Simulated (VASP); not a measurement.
# CoSn (P6/mmm) in VASP: further runs

CoSn is run at these levels: PBE; tasks: single point.

All numbers are computed with VASP 6.6.1; they aren't measurements. Logs are shortened: lines on timing, memory, paths and dates and some standing lists are left out, and cuts for length are marked.

## (1) The cell of the first run

Symmetry: P6/mmm, No. 191, hexagonal system. The conventional cell has a = 4.873 Å, b = 4.873 Å, c = 4.569 Å, α = 90.00°, β = 90.00°, γ = 120.00°. Within 3.2 Å of Co (site symmetry mmm) lie 6 Sn at 2.44 to 2.68 Å and 4 Co at 2.44 Å. Sn (site symmetry -6m2) has 6 Co at 2.68 Å and 9 Sn at 2.81 to 3.62 Å within 3.7 Å. Within 3.2 Å of Sn (site symmetry 6/mmm) lie 6 Co at 2.44 Å.

## (2) Single point, PBE (strain -0.080 along x and y, +0.080 along z)

INCAR reads:

```
SYSTEM = CoSn
ALGO = Fast
EDIFF = 1E-6
ENCUT = 520
GGA = PE
ISIF = 2
ISMEAR = 0
LASPH = .TRUE.
LCHARG = .TRUE.
LELF = .TRUE.
LREAL = .FALSE.
LVHAR = .TRUE.
LWAVE = .FALSE.
NBANDS = 44
NELM = 60
PREC = Accurate
SIGMA = 0.15
```

KPOINTS reads:

```
k-points
0
G
  12 12 12
  0 0 0
```

POSCAR reads:

```
CoSn
1.0
    4.8728582061      0.0000000000      0.0000000000
   -2.4364291030      4.2200189955      0.0000000000
    0.0000000000      0.0000000000      4.5687106922
Co Sn
3 3
Direct
    0.0000000000      0.5000000000      0.0000000000
    0.5000000000      0.5000000000      0.0000000000
    0.5000000000      0.0000000000      0.0000000000
    0.6666666667      0.3333333333      0.5000000000
    0.3333333333      0.6666666667      0.5000000000
    0.0000000000      0.0000000000      0.0000000000
```

Potentials or basis: VASP PAW PBE potentials, release 64 (Co, Sn_d).

Launch:

```bash
> cat potpaw_PBE.64/Co/POTCAR potpaw_PBE.64/Sn_d/POTCAR > POTCAR
> mpirun -np 1 vasp_std > vasp.out
```

OUTCAR:

```text
SYSTEM = CoSn
   EDIFF = 1E-6
   ENCUT = 520
   GGA = PE
   ISIF = 2
   ISMEAR = 0
   LASPH = .TRUE.
   LREAL = .FALSE.
   NELM = 60
   PREC = Accurate

 ion  position               nearest neighbor table
   1  0.000  0.500  0.000-   6 2.44   6 2.44   2 2.44   2 2.44   3 2.44   3 2.44   5 2.68   5 2.68
                             4 2.68   4 2.68
   2  0.500  0.500  0.000-   3 2.44   3 2.44   1 2.44   1 2.44   6 2.44   6 2.44   5 2.68   5 2.68
                             4 2.68   4 2.68
   3  0.500  0.000  0.000-   2 2.44   2 2.44   6 2.44   6 2.44   1 2.44   1 2.44   5 2.68   5 2.68
                             4 2.68   4 2.68
   4  0.667  0.333  0.500-   3 2.68   3 2.68   1 2.68   1 2.68   2 2.68   2 2.68   5 2.81   5 2.81
                             5 2.81   6 3.62   6 3.62   6 3.62   6 3.62   6 3.62   6 3.62
   5  0.333  0.667  0.500-   3 2.68   3 2.68   1 2.68   1 2.68   2 2.68   2 2.68   4 2.81   4 2.81
                             4 2.81   6 3.62   6 3.62   6 3.62   6 3.62   6 3.62   6 3.62
   6  0.000  0.000  0.000-   1 2.44   1 2.44   3 2.44   3 2.44   2 2.44   2 2.44   5 3.62   4 3.62
                             5 3.62   4 3.62   4 3.62   4 3.62   5 3.62   5 3.62   4 3.62   5 3.62

  LATTYP: Found a hexagonal cell.
 ALAT       =     4.8728582061
 C/A-ratio  =     0.9375833441

  Lattice vectors:

 A1 = (   4.8728582061,   0.0000000000,   0.0000000000)
 A2 = (  -2.4364291030,   4.2200189955,   0.0000000000)
 A3 = (   0.0000000000,   0.0000000000,   4.5687106922)

Analysis of symmetry for initial positions (statically):
=====================================================================
 Subroutine PRICEL returns:
 Original cell was already a primitive cell.

 Routine SETGRP: Setting up the symmetry group for a
 hexagonal supercell.

 Subroutine GETGRP returns: Found 24 space group operations
 (whereof 24 operations were pure point group operations)
 out of a pool of 24 trial point group operations.

The static configuration has the point symmetry D_6h.

Analysis of symmetry for dynamics (positions and initial velocities):
=====================================================================
 Subroutine PRICEL returns:
 Original cell was already a primitive cell.

 Routine SETGRP: Setting up the symmetry group for a
 hexagonal supercell.

 Subroutine GETGRP returns: Found 24 space group operations
 (whereof 24 operations were pure point group operations)
 out of a pool of 24 trial point group operations.

The dynamic configuration has the point symmetry D_6h.

 Subroutine INISYM returns: Found 24 space group operations
 (whereof 24 operations are pure point group operations),
 and found     1 'primitive' translations

----------------------------------------------------------------------------------------

                                     Primitive cell

  volume of cell :      93.9489

  direct lattice vectors                    reciprocal lattice vectors
     4.872858206  0.000000000  0.000000000     0.205218366  0.118482879  0.000000000
    -2.436429103  4.220018996  0.000000000     0.000000000  0.236965758  0.000000000
     0.000000000  0.000000000  4.568710692     0.000000000  0.000000000  0.218880132

  length of vectors
     4.872858206  4.872858206  4.568710692     0.236965758  0.236965758  0.218880132

  position of ions in fractional coordinates (direct lattice)
     0.000000000  0.500000000  0.000000000
     0.500000000  0.500000000  0.000000000
     0.500000000  0.000000000  0.000000000
     0.666666667  0.333333333  0.500000000
     0.333333333  0.666666667  0.500000000
     0.000000000  0.000000000  0.000000000

  ion indices of the primitive-cell ions
   primitive index   ion index
                 1           1
                 2           2
                 3           3
                 4           4
                 5           5
                 6           6

----------------------------------------------------------------------------------------

 KPOINTS: k-points

Automatic generation of k-mesh.
 Grid dimensions read from file:
 generate k-points for:   12   12   12

 Generating k-lattice:

  Cartesian coordinates                     Fractional coordinates (reciprocal lattice)
     0.017101531  0.009873573  0.000000000     0.083333333  0.000000000  0.000000000
     0.000000000  0.019747146  0.000000000     0.000000000  0.083333333  0.000000000
     0.000000000  0.000000000  0.018240011     0.000000000  0.000000000  0.083333333

  Length of vectors
     0.019747146  0.019747146  0.018240011

  Shift w.r.t. Gamma in fractional coordinates (k-lattice)
     0.000000000  0.000000000  0.000000000

 Subroutine IBZKPT returns following result:
 ===========================================

 Found    133 irreducible k-points:

 Following reciprocal coordinates:
            Coordinates               Weight
  0.000000  0.000000  0.000000      1.000000
  0.083333  0.000000  0.000000      6.000000
[... 34 lines left out ...]
   POTIM  = 0.5000    time-step for ionic-motion
   TEBEG  =    0.0;   TEEND  =   0.0 temperature during run
   PSTRESS=    0.0 pullay stress
   NELECT =      69.0000    total number of electrons
   NUPDOWN=      -1.0000    fix difference up-down
   EMIN   =  10.00;   EMAX   =-10.00  energy-range for DOS
   EFERMI =   0.00;   METHOD = LEGACY
   ISMEAR =     0;   SIGMA  =   0.15  broadening in eV -4-tet -1-fermi 0-gaus
   EFERMI_NEDOS =   21; number of points for ismear=-14 and -15
   IALGO  =     68    algorithm
   IMIX   =      4    mixing-type and parameters
     AMIX     =   0.40;   BMIX     =  1.00
     AMIX_MAG =   1.60;   BMIX_MAG =  1.00
  volume/ion in A,a.u.               =      15.66       105.67
  Fermi-wavevector in a.u.,A,eV,Ry     =   1.477046  2.791212 29.683338  2.181664
  Thomas-Fermi vector in A             =   2.591498
   LORBIT       =      0    0 simple, 1 ext, 2 COOP (PROOUT), +10 PAW based schemes
   GGA     = PE    functional components
   LHFCALC =     F    Hartree Fock is set to
   AEXX    =    0.0000 exact exchange contribution
   IVDW    =     0    specifies the selected vdW correction
   LEPSILON=     F    determine dielectric tensor
   LRPA    =     F    only Hartree local field effects (RPA)
 non-spin polarized calculation
 RMM-DIIS sequential band-by-band and
 Gauss-broadening in eV      SIGMA  =   0.15
  energy-cutoff  :      520.00
  volume of cell :       93.95
 maximum number of plane-waves:      2553
   NGX = 19   NGY = 19   NGZ = 17

 number of electron      69.0000007 magnetization

 Free energy of the ion-electron system (eV)
  ---------------------------------------------------
  ext. energy  EPLUGINS =         0.00000000
  ---------------------------------------------------
  free energy    TOTEN  =       -31.67982507 eV

  energy without entropy =      -31.58322464  energy(sigma->0) =      -31.63152485

 E-fermi :  11.1218     XC(G=0): -12.1686

 val. band max:       11.1155565089   @ k =   0.1667   0.0833   0.0000
 cond. band min:      11.1222721771   @ k =   0.2500   0.2500   0.3333
 fundamental gap:      0.0067156683
 Fermi energy:        11.1217536028

 k-point     1 :       0.0000    0.0000    0.0000
  band No.  band energies     occupation
      1     -10.6185      2.00000
      2     -10.6185      2.00000
      3     -10.5210      2.00000
      4     -10.4603      2.00000
      5     -10.4603      2.00000
      6     -10.4129      2.00000
[... 36 lines left out ...]
     43      16.4242      0.00000
     44      17.1823      0.00000

 k-point     2 :       0.0833    0.0000    0.0000
  band No.  band energies     occupation
      1     -10.6311      2.00000
      2     -10.6269      2.00000
      3     -10.5263      2.00000
      4     -10.4631      2.00000
      5     -10.4597      2.00000
      6     -10.3993      2.00000
[... 36 lines left out ...]
     43      16.2447      0.00000
     44      16.4473      0.00000

 k-point     3 :       0.1667    0.0000    0.0000
  band No.  band energies     occupation
      1     -10.6596      2.00000
      2     -10.6494      2.00000
      3     -10.5324      2.00000
      4     -10.4700      2.00000
      5     -10.4570      2.00000
      6     -10.3715      2.00000
[... 976 lines left out ...]
     43      15.7149      0.00000
     44      16.5498      0.00000

 k-point    24 :       0.3333    0.0000    0.0833
  band No.  band energies     occupation
      1     -10.7165      2.00000
      2     -10.7027      2.00000
      3     -10.5315      2.00000
      4     -10.4863      2.00000
      5     -10.4402      2.00000
      6     -10.3317      2.00000
[... 36 lines left out ...]
     43      16.4971      0.00000
     44      17.0121      0.00000

 [... further k-points ...]

------------------------ aborting loop because EDIFF is reached ----------------------------------------

  FORCE on cell =-STRESS in cart. coord.  units (eV):
  Direction    XX          YY          ZZ          XY          YZ          ZX
  --------------------------------------------------------------------------------------
  -------------------------------------------------------------------------------------
  Total       18.7165711     18.7165711     -3.7901491      0.0000000      0.0000000     -0.0000000
  in kB      319.1868814    319.1868814    -64.6360851      0.0000000      0.0000000     -0.0000000
  external PRESSURE =     191.2458926 kB  Pullay stress =       0.0000000 kB

 VOLUME and BASIS-vectors are now :
 -----------------------------------------------------------------------------
  energy-cutoff  :      520.00
  volume of cell :       93.95
      direct lattice vectors                 reciprocal lattice vectors
     4.872858206  0.000000000  0.000000000     0.205218366  0.118482879  0.000000000
    -2.436429103  4.220018996  0.000000000     0.000000000  0.236965758  0.000000000
     0.000000000  0.000000000  4.568710692     0.000000000  0.000000000  0.218880132

 POSITION                                       TOTAL-FORCE (eV/Angst)
 -----------------------------------------------------------------------------------
     -1.21821      2.11001      0.00000        -0.000000      0.000000      0.000000
      1.21821      2.11001      0.00000        -0.000000      0.000000      0.000000
      2.43643      0.00000      0.00000        -0.000000      0.000000      0.000000
      2.43643      1.40667      2.28436         0.000000     -0.000000      0.000000
     -0.00000      2.81335      2.28436        -0.000000      0.000000      0.000000
      0.00000      0.00000      0.00000        -0.000000      0.000000      0.000000
 -----------------------------------------------------------------------------------
    total drift:                                0.000000      0.000000     -0.000000

  FREE ENERGIE OF THE ION-ELECTRON SYSTEM (eV)
  ---------------------------------------------------
  free  energy   TOTEN  =       -31.6798250689 eV

  energy  without entropy=      -31.5832246406  energy(sigma->0) =      -31.63152485
```

Wall time 9.5 min (1 thread of Intel Xeon Platinum 8375C at 2.90GHz (Ice Lake), shared host); peak memory 0.52 GiB.

What came out:

| Quantity | Value |
| --- | --- |
| Free energy | -31.6798 eV |
| Pressure | 19.1 GPa |
| Band gap on the k mesh | zero (an odd number of electrons rules out a gap without spin polarisation) |

Levels at points of the mesh, in eV from the Fermi level:
```csv
k point,band 31,band 32,band 33,band 34,band 35,band 36,band 37,band 38,band 39,band 40
"(0.00, 0.00, 0.00)",-0.40,-0.38,-0.10,-0.10,0.56,0.92,1.38,1.38,2.43,3.53
"(0.50, 0.00, 0.00)",-0.66,-0.35,-0.15,0.51,0.89,1.03,1.38,1.38,3.11,3.83
"(0.00, 0.00, 0.50)",-1.01,-0.40,-0.33,-0.33,-0.13,-0.13,0.35,0.92,0.92,2.68
"(0.50, 0.00, 0.50)",-1.04,-0.99,-0.65,-0.34,-0.20,0.06,0.50,1.85,4.65,6.40
```

Caveat: the cell differs from its parent crystal (strain -0.080 along x and y, +0.080 along z); the cell stands under pressure; spin-orbit coupling is left out, which moves the levels of the heavy elements; the run has no spin polarisation.

## (3) Single point, PBE (strain +0.000 along x and y, -0.080 along z)

INCAR reads:

```
PREC = Accurate
ENCUT = 520
EDIFF = 1E-6
ISMEAR = 0
SIGMA = 0.15
LREAL = False
LASPH = True
NELM = 100
ALGO = Fast
ISIF = 2
LWAVE = False
LCHARG = False
GGA = PE
NBANDS = 44
```

KPOINTS reads:

```
Automatic mesh
0
Gamma
  12 12 12
```

POSCAR, as its differences from that of step 2:

```diff
@@ -2,5 +2,5 @@
 1.0
-    4.8728582061      0.0000000000      0.0000000000
-   -2.4364291030      4.2200189955      0.0000000000
-    0.0000000000      0.0000000000      4.5687106922
+    5.2965850066      0.0000000000      0.0000000000
+   -2.6482925033      4.5869771690      0.0000000000
+    0.0000000000      0.0000000000      3.8918646638
 Co Sn
```

Potentials or basis: VASP PAW PBE potentials, release 64 (Co, Sn_d).

Launch:

```bash
> cat potpaw_PBE.64/Co/POTCAR potpaw_PBE.64/Sn_d/POTCAR > POTCAR
> mpirun -np 1 vasp_std > vasp.out
```

It took 11 min on 1 thread of Intel Xeon Platinum 8375C at 2.90GHz (Ice Lake), shared host; peak memory 0.53 GiB.

It converged, with:

```yaml
Free_energy: -32.6164 eV
Pressure: 14.1 GPa
Band_gap_on_the_k_mesh: zero (an odd number of electrons rules out a gap without spin polarisation)
```

Stress tensor (GPa, compression positive):
```
 7.45  0.00  0.00
 0.00  7.45  0.00
 0.00  0.00 27.33
```

Levels at points of the mesh, in eV from the Fermi level:
| k point | band 30 | band 31 | band 32 | band 33 | band 34 | band 35 | band 36 | band 37 | band 38 | band 39 |
| --- | --- | --- | --- | --- | --- | --- | --- | --- | --- | --- |
| (0.00, 0.00, 0.00) | -0.73 | -0.73 | -0.72 | -0.72 | -0.68 | 0.22 | 0.44 | 1.32 | 1.32 | 3.97 |
| (0.50, 0.00, 0.00) | -1.17 | -0.91 | -0.75 | -0.72 | 0.47 | 1.49 | 1.74 | 2.31 | 3.09 | 3.50 |
| (0.00, 0.00, 0.50) | -1.05 | -1.05 | -0.87 | -0.87 | -0.78 | -0.67 | -0.67 | -0.59 | 0.22 | 1.50 |
| (0.50, 0.00, 0.50) | -1.36 | -1.07 | -0.83 | -0.81 | -0.69 | -0.53 | -0.35 | 0.22 | 1.02 | 4.22 |

Caveat: the cell differs from its parent crystal (strain +0.000 along x and y, -0.080 along z); the cell stands under pressure; spin-orbit coupling is left out, which moves the levels of the heavy elements; the run has no spin polarisation. Spin polarisation is off, so any magnetic state and its effect on volume and gap are missing.

## (4) Single point, PBE (strain +0.080 along x and y, -0.080 along z)

INCAR, as its differences from that of step 3:

```diff
@@ -7,3 +7,3 @@
 LASPH = True
-NELM = 100
+NELM = 80
 ALGO = Fast
```

KPOINTS is that of step 3.

POSCAR, as its differences from that of step 3:

```diff
@@ -2,4 +2,4 @@
 1.0
-    5.2965850066      0.0000000000      0.0000000000
-   -2.6482925033      4.5869771690      0.0000000000
+    5.7203118071      0.0000000000      0.0000000000
+   -2.8601559036      4.9539353425      0.0000000000
     0.0000000000      0.0000000000      3.8918646638
```

Launch:

```bash
> cat potpaw_PBE.64/Co/POTCAR potpaw_PBE.64/Sn_d/POTCAR > POTCAR
> mpirun -np 1 vasp_std > vasp.out
```

Run time: 8.5 min. Hardware: 1 thread of AMD EPYC 9R45 (Zen 5), shared host; peak memory 0.58 GiB.

The run converged. Its results:

```yaml
Free_energy: -32.2487 eV
Pressure: -4.7 GPa
Band_gap_on_the_k_mesh: zero (an odd number of electrons rules out a gap without spin polarisation)
```

Stress tensor (GPa, compression positive):
```
-11.44   0.00   0.00
  0.00 -11.44   0.00
  0.00   0.00   8.72
```

Levels at points of the mesh, in eV from the Fermi level:
| k point | band 32 | band 33 | band 34 | band 35 | band 36 | band 37 |
| --- | --- | --- | --- | --- | --- | --- |
| (0.00, 0.00, 0.00) | -0.67 | -0.67 | -0.57 | -0.01 | 0.01 | 0.90 |
| (0.50, 0.00, 0.00) | -0.71 | -0.66 | 0.21 | 0.85 | 1.76 | 2.12 |
| (0.00, 0.00, 0.50) | -0.82 | -0.82 | -0.70 | -0.68 | -0.63 | -0.63 |
| (0.50, 0.00, 0.50) | -0.77 | -0.69 | -0.65 | -0.41 | -0.39 | 0.07 |

Caveat: the cell differs from its parent crystal (strain +0.080 along x and y, -0.080 along z); the cell stands under tension; spin-orbit coupling is left out, which moves the levels of the heavy elements; the run has no spin polarisation.

## (5) Single point, PBE (strain +0.000 along x and y, +0.080 along z)

INCAR reads:

```
SYSTEM = CoSn
PREC = Accurate
ENCUT = 520
EDIFF = 1E-6
ISMEAR = 0
SIGMA = 0.15
LREAL = .False.
LASPH = .True.
NELM = 80
ALGO = Fast
ISIF = 2
LWAVE = .False.
LCHARG = .False.
GGA = PE
NBANDS = 44
```

KPOINTS reads:

```
regular mesh
0
Gamma
  12 12 12
  0 0 0
```

POSCAR, as its differences from that of step 4:

```diff
@@ -2,5 +2,5 @@
 1.0
-    5.7203118071      0.0000000000      0.0000000000
-   -2.8601559036      4.9539353425      0.0000000000
-    0.0000000000      0.0000000000      3.8918646638
+    5.2965850066      0.0000000000      0.0000000000
+   -2.6482925033      4.5869771690      0.0000000000
+    0.0000000000      0.0000000000      4.5687106922
 Co Sn
```

Launch:

```bash
> cat potpaw_PBE.64/Co/POTCAR potpaw_PBE.64/Sn_d/POTCAR > POTCAR
> mpirun -np 1 vasp_std > vasp.out
```

Wall time 7.8 min (1 thread of AMD EPYC 9R45 (Zen 5), shared host); peak memory 0.56 GiB.

Results (log left out):

```
Free energy            : -32.8510 eV
Pressure               : -7.4 GPa
Band gap on the k mesh : zero (an odd number of electrons rules out a gap without spin polarisation)
```

Stress tensor (GPa, compression positive):
```
 -3.93   0.00   0.00
  0.00  -3.93   0.00
  0.00   0.00 -14.43
```

Levels at points of the mesh, in eV from the Fermi level:
```csv
k point,band 32,band 33,band 34,band 35,band 36,band 37
"(0.00, 0.00, 0.00)",-0.34,-0.22,-0.22,0.45,0.58,1.20
"(0.50, 0.00, 0.00)",-0.30,-0.24,0.67,0.73,1.25,1.41
"(0.00, 0.00, 0.50)",-0.36,-0.31,-0.31,-0.26,-0.26,0.19
"(0.50, 0.00, 0.50)",-0.68,-0.43,-0.30,-0.29,-0.10,0.46
```

Caveat: the cell differs from its parent crystal (strain +0.000 along x and y, +0.080 along z); the cell stands under tension; spin-orbit coupling is left out, which moves the levels of the heavy elements; the run has no spin polarisation. Spin polarisation is off, so any magnetic state and its effect on volume and gap are missing.

## (6) The runs side by side

| cell | gap on the mesh (eV) | pressure (GPa) |
| --- | --- | --- |
| a = 4.873, b = 4.873, c = 4.569 Å, angles 90.0, 90.0, 120.0°, 6 atoms | none | 19.1 |
| a = 5.297, b = 5.297, c = 3.892 Å, angles 90.0, 90.0, 120.0°, 6 atoms | none | 14.1 |
| a = 5.720, b = 5.720, c = 3.892 Å, angles 90.0, 90.0, 120.0°, 6 atoms | none | -4.7 |
| a = 5.297, b = 5.297, c = 4.569 Å, angles 90.0, 90.0, 120.0°, 6 atoms | none | -7.4 |

Alike in all rows: task single point; level PBE; potentials or basis VASP PAW PBE potentials, release 64 (Co, Sn_d); no spin polarisation; k mesh 12 × 12 × 12; cutoff (eV) 520; smearing gaussian 0.15 eV.

Caveats: spin-orbit coupling is left out, which moves the levels of the heavy elements; the run has no spin polarisation; the cell stands under pressure (at least some runs); the cell stands under tension (at least some runs).

Total energies depend on the potentials used, so only differences within one code and one set of settings carry meaning.
